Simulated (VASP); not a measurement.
Input of a VASP 6.6.1 run:

File INCAR:

```
ALGO     = Normal         # electronic algorithm
EDIFF    = 1E-6           # SCF threshold, eV
ENCUT    = 520            # plane-wave cutoff, eV
GGA      = PE             # functional
ISIF     = 2              # what is computed and relaxed
ISMEAR   = -1             # smearing method
LASPH    = True           # aspherical terms in the spheres
LCHARG   = False          # write CHGCAR
LREAL    = Auto         
LUSENCCL = False        
LWAVE    = False          # write WAVECAR
NBANDS   = 272            # bands
NELECT   = 478.0        
NELM     = 60             # most SCF steps
PREC     = Accurate       # precision mode
SIGMA    = 0.01           # smearing width, eV
```

File KPOINTS:

```
k-points
0
Gamma
  2 2 2
```

POSCAR

```
Cd26SbTe27
1.0
    0.0000000000      9.6150000000      9.6150000000
    9.6150000000      0.0000000000      9.6150000000
    9.6150000000      9.6150000000      0.0000000000
Sb Cd Te
1 26 27
Direct
    0.0000000000      0.0000000000      0.0000000000
   -0.0023164335     -0.0023164335      0.3398974450
   -0.0023164335     -0.0023164335      0.6647354220
   -0.0023164335      0.3398974450     -0.0023164335
   -0.0014720774      0.3338240258      0.3338240258
   -0.0023164335      0.3398974450      0.6647354220
   -0.0023164335      0.6647354220     -0.0023164335
   -0.0023164335      0.6647354220      0.3398974450
   -0.0005896932      0.6668632311      0.6668632311
    0.3398974450     -0.0023164335     -0.0023164335
    0.3338240258     -0.0014720774      0.3338240258
    0.3398974450     -0.0023164335      0.6647354220
    0.3338240258      0.3338240258     -0.0014720774
    0.3338240258      0.3338240258      0.3338240258
    0.3341269344      0.3341269344      0.6658730656
    0.3398974450      0.6647354220     -0.0023164335
    0.3341269344      0.6658730656      0.3341269344
    0.3341269344      0.6658730656      0.6658730656
    0.6647354220     -0.0023164335     -0.0023164335
    0.6647354220     -0.0023164335      0.3398974450
    0.6668632311     -0.0005896932      0.6668632311
    0.6647354220      0.3398974450     -0.0023164335
    0.6658730656      0.3341269344      0.3341269344
    0.6658730656      0.3341269344      0.6658730656
    0.6668632311      0.6668632311     -0.0005896932
    0.6658730656      0.6658730656      0.3341269344
    0.6668632311      0.6668632311      0.6668632311
    0.0879111921      0.0879111921      0.0879111921
    0.0842503528      0.0842503528      0.4157496472
    0.0879111921      0.0879111921      0.7362664238
    0.0842503528      0.4157496472      0.0842503528
    0.0842503528      0.4157496472      0.4157496472
    0.0844920031      0.4169745497      0.7492667236
    0.0879111921      0.7362664238      0.0879111921
    0.0844920031      0.7492667236      0.4169745497
    0.0844920031      0.7492667236      0.7492667236
    0.4157496472      0.0842503528      0.0842503528
    0.4157496472      0.0842503528      0.4157496472
    0.4169745497      0.0844920031      0.7492667236
    0.4157496472      0.4157496472      0.0842503528
    0.4167458306      0.4167458306      0.4167458306
    0.4167458306      0.4167458306      0.7497625082
    0.4169745497      0.7492667236      0.0844920031
    0.4167458306      0.7497625082      0.4167458306
    0.4169745497      0.7492667236      0.7492667236
    0.7362664238      0.0879111921      0.0879111921
    0.7492667236      0.0844920031      0.4169745497
    0.7492667236      0.0844920031      0.7492667236
    0.7492667236      0.4169745497      0.0844920031
    0.7497625082      0.4167458306      0.4167458306
    0.7492667236      0.4169745497      0.7492667236
    0.7492667236      0.7492667236      0.0844920031
    0.7492667236      0.7492667236      0.4169745497
    0.7500000000      0.7500000000      0.7500000000
```

Potentials or basis: VASP PAW PBE potentials, release 64 (Sb, Cd, Te).

Run with:

```sh
$ cat potpaw_PBE.64/Sb/POTCAR potpaw_PBE.64/Cd/POTCAR potpaw_PBE.64/Te/POTCAR > POTCAR
$ mpirun -np 1 vasp_std > vasp.out
```

Task: What does it give for the largest force?

Result: 0.015 eV/Å.

Forces on the atoms (eV/Å):
```
Sb   0.000  0.000  0.000
Cd  -0.001 -0.001 -0.002
Cd   0.001  0.001 -0.002
Cd  -0.001 -0.002 -0.001
Cd   0.001 -0.001 -0.001
Cd   0.002  0.001 -0.001
Cd   0.001 -0.002  0.001
Cd   0.002 -0.001  0.001
Cd   0.003 -0.003 -0.003
Cd  -0.002 -0.001 -0.001
Cd  -0.001  0.001 -0.001
Cd   0.001  0.002 -0.001
Cd  -0.001 -0.001  0.001
Cd   0.001  0.001  0.001
Cd   0.000  0.000  0.003
Cd   0.001 -0.001  0.002
Cd   0.000  0.003  0.000
Cd  -0.003  0.000  0.000
Cd  -0.002  0.001  0.001
Cd  -0.001  0.002  0.001
Cd  -0.003  0.003 -0.003
Cd  -0.001  0.001  0.002
Cd   0.003  0.000  0.000
Cd   0.000 -0.003  0.000
Cd  -0.003 -0.003  0.003
Cd   0.000  0.000 -0.003
Cd   0.003  0.003  0.003
Te  -0.001 -0.001 -0.001
Te   0.000  0.000  0.007
Te   0.001  0.001 -0.001
Te   0.000  0.007  0.000
Te  -0.007  0.000  0.000
Te  -0.005  0.005  0.009
Te   0.001 -0.001  0.001
Te  -0.005  0.009  0.005
Te  -0.009  0.005  0.005
Te   0.007  0.000  0.000
Te   0.000 -0.007  0.000
Te   0.005 -0.005  0.009
Te   0.000  0.000 -0.007
Te   0.009  0.009  0.009
Te  -0.009 -0.009  0.009
Te   0.005  0.009 -0.005
Te  -0.009  0.009 -0.009
Te  -0.009 -0.005 -0.005
Te  -0.001  0.001  0.001
Te   0.009 -0.005  0.005
Te   0.005 -0.009  0.005
Te   0.009  0.005 -0.005
Te   0.009 -0.009 -0.009
Te  -0.005 -0.009 -0.005
Te   0.005  0.005 -0.009
Te  -0.005 -0.005 -0.009
Te   0.000  0.000  0.000
```

Caveat: the cell carries a net charge on a neutralising background, which shifts energy and pressure.

Run time: the PBE single point behind this (54 atoms in its input) took 3.5 min of wall time on one NVIDIA H100 GPU, with one MPI rank of AMD EPYC 7R13 (Zen 3). The host and GPU were shared with other jobs, which can slow a run.
